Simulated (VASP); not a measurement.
# Ru (R-3m) in VASP: electric field gradients with r2SCAN

Aim: the electric field gradients of Ru with r2SCAN.

All numbers are computed with VASP 6.6.1; they aren't measurements. Logs are shortened: lines on timing, memory, paths and dates and some standing lists are left out, and cuts for length are marked.

## Step 1: The cell of the first run

It takes space group R-3m (No. 166, trigonal). The conventional cell has a = 3.651 Å, b = 3.651 Å, c = 8.944 Å, α = 90.00°, β = 90.00°, γ = 120.00°. Ru (site symmetry 3m) has 4 Ru at 1.97 to 2.34 Å within 2.6 Å.

## Step 2: Electric field gradients, r2SCAN (shortest bond scaled by 0.88)

POSCAR

```
Ru
1.0
    0.0000000000      2.5818259214      2.5818259214
    2.5818259214      0.0000000000      2.5818259214
    2.5818259214      2.5818259214      0.0000000000
Ru
2
Direct
   -0.1700000000     -0.1100000000     -0.1100000000
    0.1700000000      0.1100000000      0.1100000000
```

INCAR.step1

```
PREC = Accurate
ENCUT = 460
ISMEAR = -1
SIGMA = 0.05
LREAL = False
LASPH = True
NELM = 120
NBANDS = 23
GGA = PE
ALGO = Normal
EDIFF = 1E-5
LWAVE = True
LCHARG = False
GGA_COMPAT = False
```

INCAR.step2

```
PREC = Accurate
ENCUT = 460
EDIFF = 1E-8
ISMEAR = -1
SIGMA = 0.05
LREAL = False
LASPH = True
NELM = 120
ALGO = Normal
ISIF = 2
LWAVE = False
LCHARG = False
METAGGA = R2SCAN
LMIXTAU = True
LEFG = True
NBANDS = 23
ISTART = 1
GGA_COMPAT = False
```

KPOINTS

```
Automatic mesh
0
Gamma
  10 10 10
```

Potentials or basis: VASP PAW PBE potentials, release 64 (Ru_sv).

Launch:

```console
$ cat potpaw_PBE.64/Ru_sv/POTCAR > POTCAR
$ cp INCAR.step1 INCAR
$ mpirun -np 1 vasp_std > vasp.out
$ cp INCAR.step2 INCAR
$ mpirun -np 1 vasp_std > vasp.out
```

OUTCAR:

```text
PREC = Accurate
   ENCUT = 460
   EDIFF = 1E-8
   ISMEAR = -1
   LREAL = False
   LASPH = True
   NELM = 120
   ISIF = 2
   METAGGA = R2SCAN
   ISTART = 1

 ion  position               nearest neighbor table
   1  0.830  0.890  0.890-   2 1.97   2 2.34   2 2.34   2 2.34
   2  0.170  0.110  0.110-   1 1.97   1 2.34   1 2.34   1 2.34

  LATTYP: Found a face centered cubic cell.
 ALAT       =     5.1636518428

  Lattice vectors:

 A1 = (   0.0000000000,   2.5818259214,   2.5818259214)
 A2 = (   2.5818259214,   0.0000000000,   2.5818259214)
 A3 = (   2.5818259214,   2.5818259214,   0.0000000000)

Analysis of symmetry for initial positions (statically):
=====================================================================
 Subroutine PRICEL returns:
 Original cell was already a primitive cell.

 Routine SETGRP: Setting up the symmetry group for a
 face centered cubic supercell.

 Subroutine GETGRP returns: Found 12 space group operations
 (whereof  4 operations were pure point group operations)
 out of a pool of 48 trial point group operations.

The static configuration has the point symmetry C_2h.
 The point group associated with its full space group is D_3d.

Analysis of symmetry for dynamics (positions and initial velocities):
=====================================================================
 Subroutine PRICEL returns:
 Original cell was already a primitive cell.

 Routine SETGRP: Setting up the symmetry group for a
 face centered cubic supercell.

 Subroutine GETGRP returns: Found 12 space group operations
 (whereof  4 operations were pure point group operations)
 out of a pool of 48 trial point group operations.

The dynamic configuration has the point symmetry C_2h.
 The point group associated with its full space group is D_3d.

 Subroutine INISYM returns: Found 12 space group operations
 (whereof  4 operations are pure point group operations),
 and found     1 'primitive' translations

----------------------------------------------------------------------------------------

                                     Primitive cell

  volume of cell :      34.4200

  direct lattice vectors                    reciprocal lattice vectors
     0.000000000  2.581825921  2.581825921    -0.193661391  0.193661391  0.193661391
     2.581825921  0.000000000  2.581825921     0.193661391 -0.193661391  0.193661391
     2.581825921  2.581825921  0.000000000     0.193661391  0.193661391 -0.193661391

  length of vectors
     3.651253234  3.651253234  3.651253234     0.335431369  0.335431369  0.335431369

  position of ions in fractional coordinates (direct lattice)
     0.830000000  0.890000000  0.890000000
     0.170000000  0.110000000  0.110000000

  ion indices of the primitive-cell ions
   primitive index   ion index
                 1           1
                 2           2

----------------------------------------------------------------------------------------

 KPOINTS: Automatic mesh

Automatic generation of k-mesh.
 Grid dimensions read from file:
 generate k-points for:   10   10   10

 Generating k-lattice:

  Cartesian coordinates                     Fractional coordinates (reciprocal lattice)
    -0.019366139  0.019366139  0.019366139     0.100000000  0.000000000  0.000000000
     0.019366139 -0.019366139  0.019366139     0.000000000  0.100000000  0.000000000
     0.019366139  0.019366139 -0.019366139     0.000000000  0.000000000  0.100000000

  Length of vectors
     0.033543137  0.033543137  0.033543137

  Shift w.r.t. Gamma in fractional coordinates (k-lattice)
     0.000000000  0.000000000  0.000000000

 Subroutine IBZKPT returns following result:
 ===========================================

 Found    116 irreducible k-points:

 Following reciprocal coordinates:
            Coordinates               Weight
  0.000000  0.000000  0.000000      1.000000
  0.100000  0.000000  0.000000      2.000000
  0.000000  0.100000  0.000000      6.000000
  0.200000  0.000000  0.000000      2.000000
  0.000000  0.200000  0.000000      6.000000
  0.300000  0.000000  0.000000      2.000000
[... 16 lines left out ...]
  0.000000  0.500000  0.100000     12.000000
  0.100000  0.000000  0.500000      6.000000
 [... further k-points ...]
   k-points           NKPTS =    116   k-points in BZ     NKDIM =    116   number of bands    NBANDS=     23
   number of dos      NEDOS =    301   number of ions     NIONS =      2
   total plane-waves  NPLWV =  21952
   dimension x,y,z NGX =    28 NGY =   28 NGZ =   28
   dimension x,y,z NGXF=    56 NGYF=   56 NGZF=   56
   ions per type =               2
   NGX,Y,Z   is equivalent  to a cutoff of  12.75, 12.75, 12.75 a.u.
   NGXF,Y,Z  is equivalent  to a cutoff of  25.50, 25.50, 25.50 a.u.
 SYSTEM =  unknown system
   PREC   = accura    normal or accurate (medium, high low for compatibility)
   ISTART =      1    job   : 0-new  1-cont  2-samecut
   ICHARG =      0    charge: 1-file 2-atom 10-const
   ISPIN  =      1    spin polarized calculation?
   LNONCOLLINEAR =      F non collinear calculations
   LSORBIT =      F    spin-orbit coupling
   LASPH  =      T    aspherical Exc in radial PAW
   ENCUT  =  460.0 eV  33.81 Ry    5.81 a.u.   6.39  6.39  6.39*2*pi/ulx,y,z
   NELM   =    120;   NELMIN=  2; NELMDL=  0     # of ELM steps
   EDIFF  = 0.1E-07   stopping-criterion for ELM
   LREAL  =      F    real-space projection
   EDIFFG = 0.1E-06   stopping-criterion for IOM
   NSW    =      0    number of steps for IOM
   IBRION =     -1    ionic relax: 0-MD 1-quasi-New 2-CG
   NFREE  =      0    steps in history (QN), initial steepest desc. (CG)
   ISIF   =      2    stress and relaxation
   ISYM   =      2    0-nonsym 1-usesym 2-fastsym
   POTIM  = 0.5000    time-step for ionic-motion
   TEBEG  =    0.0;   TEEND  =   0.0 temperature during run
   PSTRESS=    0.0 pullay stress
   NELECT =      32.0000    total number of electrons
   NUPDOWN=      -1.0000    fix difference up-down
   EMIN   =  10.00;   EMAX   =-10.00  energy-range for DOS
   EFERMI =   0.00;   METHOD = LEGACY
   ISMEAR =    -1;   SIGMA  =   0.05  broadening in eV -4-tet -1-fermi 0-gaus
   EFERMI_NEDOS =   21; number of points for ismear=-14 and -15
   IALGO  =     38    algorithm
   IMIX   =      4    mixing-type and parameters
     AMIX     =   0.40;   BMIX     =  1.00
     AMIX_MAG =   1.60;   BMIX_MAG =  1.00
  volume/ion in A,a.u.               =      17.21       116.14
  Fermi-wavevector in a.u.,A,eV,Ry     =   1.597796  3.019396 34.735001  2.552951
  Thomas-Fermi vector in A             =   2.695346
   LORBIT       =      0    0 simple, 1 ext, 2 COOP (PROOUT), +10 PAW based schemes
   METAGGA = R2SCAN    functional components
   LHFCALC =     F    Hartree Fock is set to
   AEXX    =    0.0000 exact exchange contribution
   IVDW    =     0    specifies the selected vdW correction
   LEPSILON=     F    determine dielectric tensor
   LRPA    =     F    only Hartree local field effects (RPA)
 non-spin polarized calculation
  energy-cutoff  :      460.00
  volume of cell :       34.42
 maximum number of plane-waves:       785
 NGX is ok and might be reduce to    28

 number of electron      32.0000002 magnetization

 Free energy of the ion-electron system (eV)
  ---------------------------------------------------
  ext. energy  EPLUGINS =         0.00000000
  ---------------------------------------------------
  free energy    TOTEN  =       -47.27318792 eV

  energy without entropy =      -47.26095524  energy(sigma->0) =      -47.26707158

 E-fermi :  10.9963     XC(G=0): -13.2081

 val. band max:       10.9865388868   @ k =   0.4000   0.0000   0.0000
 cond. band min:      11.0030354320   @ k =   0.1000  -0.2000   0.3000
 fundamental gap:      0.0164965452
 Fermi energy:        10.9962825314

 k-point     1 :       0.0000    0.0000    0.0000
  band No.  band energies     occupation
      1     -64.7433      2.00000
      2     -63.4384      2.00000
      3     -35.8505      2.00000
      4     -33.4262      2.00000
      5     -33.4262      2.00000
      6     -32.9689      2.00000
[... 15 lines left out ...]
     22      26.0265      0.00000
     23      26.0265      0.00000
[... 575 lines left out ...]
      1     -64.5909      2.00000
      2     -63.6057      2.00000
      3     -35.7920      2.00000
      4     -33.7974      2.00000
      5     -33.6232      2.00000
      6     -32.7743      2.00000
[... 15 lines left out ...]
     22      23.1457      0.00000
     23      24.2325      0.00000

 [... further k-points ...]

------------------------ aborting loop because EDIFF is reached ----------------------------------------

  FORCE on cell =-STRESS in cart. coord.  units (eV):
  Direction    XX          YY          ZZ          XY          YZ          ZX
  --------------------------------------------------------------------------------------
  -------------------------------------------------------------------------------------
  Total        9.2582847      9.2582847      9.2582847     -4.7443652      4.7443652     -4.7443652
  in kB      430.9533362    430.9533362    430.9533362   -220.8400467    220.8400467   -220.8400467
  external PRESSURE =     430.9533362 kB  Pullay stress =       0.0000000 kB

 VOLUME and BASIS-vectors are now :
 -----------------------------------------------------------------------------
  energy-cutoff  :      460.00
  volume of cell :       34.42
      direct lattice vectors                 reciprocal lattice vectors
     0.000000000  2.581825921  2.581825921    -0.193661391  0.193661391  0.193661391
     2.581825921  0.000000000  2.581825921     0.193661391 -0.193661391  0.193661391
     2.581825921  2.581825921  0.000000000     0.193661391  0.193661391 -0.193661391

 POSITION                                       TOTAL-FORCE (eV/Angst)
 -----------------------------------------------------------------------------------
      4.59565      4.44074      4.44074        -4.187323      4.187323      4.187323
      0.56800      0.72291      0.72291         4.187323     -4.187323     -4.187323
 -----------------------------------------------------------------------------------
    total drift:                                0.000000      0.000000     -0.000000

  FREE ENERGIE OF THE ION-ELECTRON SYSTEM (eV)
  ---------------------------------------------------
  free  energy   TOTEN  =       -47.2731879199 eV

  energy  without entropy=      -47.2609552443  energy(sigma->0) =      -47.26707158

 Electric field gradients (V/A^2)
---------------------------------------------------------------------
 ion       V_xx      V_yy      V_zz      V_xy      V_xz      V_yz
---------------------------------------------------------------------
   1       0.000    -0.000    -0.000  -100.925  -100.925   100.929
   2       0.000    -0.000    -0.000  -100.925  -100.925   100.929
---------------------------------------------------------------------

 Electric field gradients after diagonalization (V/A^2)
 (convention: |V_zz| > |V_xx| > |V_yy|)
----------------------------------------------------------------------
 ion       V_xx      V_yy      V_zz     asymmetry (V_yy - V_xx)/ V_zz
----------------------------------------------------------------------
   1    -100.929  -100.924   201.853       0.000
   2    -100.929  -100.924   201.853       0.000
----------------------------------------------------------------------

           NMR quadrupolar parameters

 Cq : quadrupolar parameter    Cq=e*Q*V_zz/h
 eta: asymmetry parameters     (V_yy - V_xx)/ V_zz
 Q  : nuclear electric quadrupole moment in mb (millibarn)
----------------------------------------------------------------------
 ion       Cq(MHz)       eta       Q (mb)
----------------------------------------------------------------------
   1       0.488       0.000       1.000
   2       0.488       0.000       1.000
----------------------------------------------------------------------
```

It took 3.3 min on 1 thread of Intel Xeon 6975P-C (Granite Rapids), shared host; peak memory 0.2 GiB.

Results:

| Property | Result |
| --- | --- |
| Free energy | -47.2732 eV |
| Pressure | 43.1 GPa |
| Largest force | 7.253 eV/Å |
| Band gap on the k mesh | zero (bands 16 and 17 overlap by 0.99 eV) |
| Largest electric field gradient by atom | Ru +201.9 V/Å² |

Forces in eV/Å, atoms in the order of the input:
```
Ru  -4.187  4.187  4.187
Ru   4.187 -4.187 -4.187
```

Levels at points of the mesh, in eV from the Fermi level:
```
           k point  band 13  band 14  band 15  band 16  band 17  band 18  band 19  band 20
(0.00, 0.00, 0.00)    -3.97    -3.79    -0.69    -0.41    -0.41     2.34     2.34    12.29
(0.50, 0.00, 0.00)    -4.20    -2.90     0.10     0.10     0.26     3.30     3.30     5.07
(0.00, 0.50, 0.00)    -3.73    -3.42    -0.63     0.08     0.92     1.61     1.66     3.86
(0.50, 0.50, 0.00)    -1.76    -1.58    -1.15    -1.06     2.41     2.78     3.64     4.56
```

Electric field gradients, principal values (V/Å²):
```tsv
atom	least	middle	greatest (by size)
1 Ru	-100.924	-100.929	201.853
2 Ru	-100.924	-100.929	201.853
```

Caveat: the cell differs from its parent crystal (shortest bond scaled by 0.88); atoms lie so close that the PAW spheres overlap strongly, which falsifies energies and pressures; the cell stands under pressure; without QUAD_EFG the Cq values of the log hold for a quadrupole moment of 1 mb, not for the nuclei; the PAW data sets were made with another functional, which shifts forces and pressure a little.
